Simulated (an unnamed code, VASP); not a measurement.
## Ta2N: VASP beside the unnamed code

File POSCAR:

```
Ta2N
1.0
    3.0493158896      0.0000000000      0.0000000000
   -1.5246579448      2.6407850245      0.0000000000
    0.0000000000      0.0000000000      4.7704285953
Ta N
2 1
Direct
    0.3333333333      0.6666666667      0.2547110000
    0.6666666667      0.3333333333      0.7452890000
    0.0000000000      0.0000000000      0.0000000000
```

The input INCAR.step1:

```
SYSTEM = Ta2N
  PREC = Accurate
  ENCUT = 770
  ISMEAR = -1
  SIGMA = 0.05
  LREAL = .FALSE.
  LASPH = .TRUE.
  NELM = 120
  NBANDS = 22
  GGA = PE
  ALGO = Normal
  EDIFF = 1E-5
  LWAVE = .TRUE.
  LCHARG = .FALSE.
  GGA_COMPAT = .FALSE.
```

Contents of INCAR.step2:

```
SYSTEM = Ta2N
  PREC = Accurate
  ENCUT = 770
  EDIFF = 1E-6
  ISMEAR = -1
  SIGMA = 0.05
  LREAL = .FALSE.
  LASPH = .TRUE.
  NELM = 120
  ALGO = Normal
  ISIF = 2
  LWAVE = .FALSE.
  LCHARG = .FALSE.
  METAGGA = R2SCAN
  LMIXTAU = .TRUE.
  NBANDS = 22
  ISTART = 1
  GGA_COMPAT = .FALSE.
```

File KPOINTS:

```
Automatic mesh
0
G
  10 10 6
  0 0 0
```

Contents of input.yaml:

```yaml
crystal:
  lattice:
    - [3.0493158896, 0.0, 0.0]
    - [-1.5246579448, 2.6407850245, 0.0]
    - [0.0, 0.0, 4.7704285953]
  atoms:
    - { symbol: Ta, position: [0.3333333333, 0.6666666667, 0.254711] }
    - { symbol: Ta, position: [0.6666666667, 0.3333333333, 0.745289] }
    - { symbol: "N", position: [0.0, 0.0, 0.0] }
hamiltonian:
  xc: r2scan
  pseudopotentials: { kind: paw }
kpoints:
  mp_grid: { grid: [10, 10, 6] }
scf:
  occupations: { method: fermi_dirac, width: 0.05 }
output:
  forces: true
  stress: true
  eigenvalues: true
  write_density: true
  write_potential: true
  elf: true
  volumetric_format: npy
```

Alike in both runs: task single point; functional r2SCAN; k mesh 10 × 10 × 6; occupations fermi-dirac, width 0.05 eV; no spin polarisation.

```csv
,VASP,unnamed code
version,VASP 6.6.1,unnamed code
potentials or method,"VASP PAW PBE potentials, release 64 (Ta_sv_GW, N)",unnamed-code PAW
plane-wave cutoff (eV),770,500
valence electrons in the cell,31,31
```

|  | VASP | unnamed code | unnamed code less VASP |
| --- | --- | --- | --- |
| gap on the k mesh at the Fermi level (eV) | none | none | - |
| pressure (GPa) | 14.2 | 14.3 | +0.11 |
| traceless stress, the component that is largest in VASP (GPa) | 2.21 | 2.26 | +0.054 |
| rms of the force components (eV/Å) | 0.257 | 0.230 | -0.0272 |

VASP's potentials were made for PBE, not for r2SCAN. Atom by atom the forces differ by 0.027 eV/Å (rms over components). A gap of «none» marks a metal or a gap that the smearing closes. The functional is the same, so the differences come from potentials, cutoffs and numerics.

Spin-orbit coupling is off throughout.

Run times:

|  | VASP | unnamed code |
| --- | --- | --- |
| wall time | not given | 4.4 s |
| run on | 1 core | 2 threads |
| processor | Intel Xeon Platinum 8259CL (Skylake/Cascade Lake) | AMD EPYC 7R13 (Zen 3) |
| launch command | `mpirun -np 1 vasp_std > vasp.out` | `dft run input.yaml --threads 2 --pin off --max-ram 5632MiB --backend cpu --events-out ev --progress --plain --runs-dir out` |

Each time is that of a single run on a shared host, so it is rough. A time includes anything else that the run computed. The unnamed code was a development build.
